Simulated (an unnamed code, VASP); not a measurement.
**In3GaP2 in VASP and in the unnamed code**

```
In Ga P
1.0
     6.87746    0.00000    0.00000
    -3.43873    5.95605    0.00000
     0.00000    0.00000    3.82514
In Ga P
3 1 2
Direct
  0.50000 0.50000 0.44943
  0.50000 0.00000 0.44943
  0.00000 0.50000 0.44943
  0.00000 0.00000 0.94634
  0.66667 0.33333 0.94950
  0.33333 0.66667 0.94950
```

Change from the starting cell: species swapped into the ErCo3Ge2 type (P6mm, No. 183).

Alike in both runs: functional PBE; k mesh 6 × 6 × 10; occupations gaussian, width 0.1 eV; no spin polarisation.

The unnamed code relaxed the structure, and its values are those at the end. VASP's run is a single point on that final structure, the one shown.

```csv
,VASP,unnamed code
version,VASP 6.6.1,unnamed code
potentials or method,"VASP PAW PBE potentials, release 64 (In_d, Ga_d, P)","scalar-relativistic, plane waves, PAW"
plane-wave cutoff (eV),520,420
valence electrons in the cell,62,62
```

```csv
,VASP,unnamed code,unnamed code less VASP
gap on the k mesh at the Fermi level (eV),none,none,-
pressure (GPa),0.0,0.0,+0.03
```

A gap of «none» marks a metal or a gap that the smearing closes. With one functional, cell and mesh, what is left measures potentials, basis and numerics.

Run times:

|  | VASP | unnamed code |
| --- | --- | --- |
| wall time | not given | 7.5 min |
| run on | 1 core | 1 thread |
| processor | Intel Xeon 6975P-C (Granite Rapids) | Intel Xeon at 2.5 GHz (Skylake/Cascade Lake) |
| launch command | `mpirun -np 1 vasp_std > vasp.out` | `dft run input.yaml --threads 1 --pin off --max-ram 2560MiB --backend cpu --events-out ev --progress --plain --runs-dir out` |

Each time is that of a single run on a shared host, so it is rough. The unnamed code's time covers its whole relaxation, of 9 steps. The unnamed code was a development build. These times show the scale of the cost.
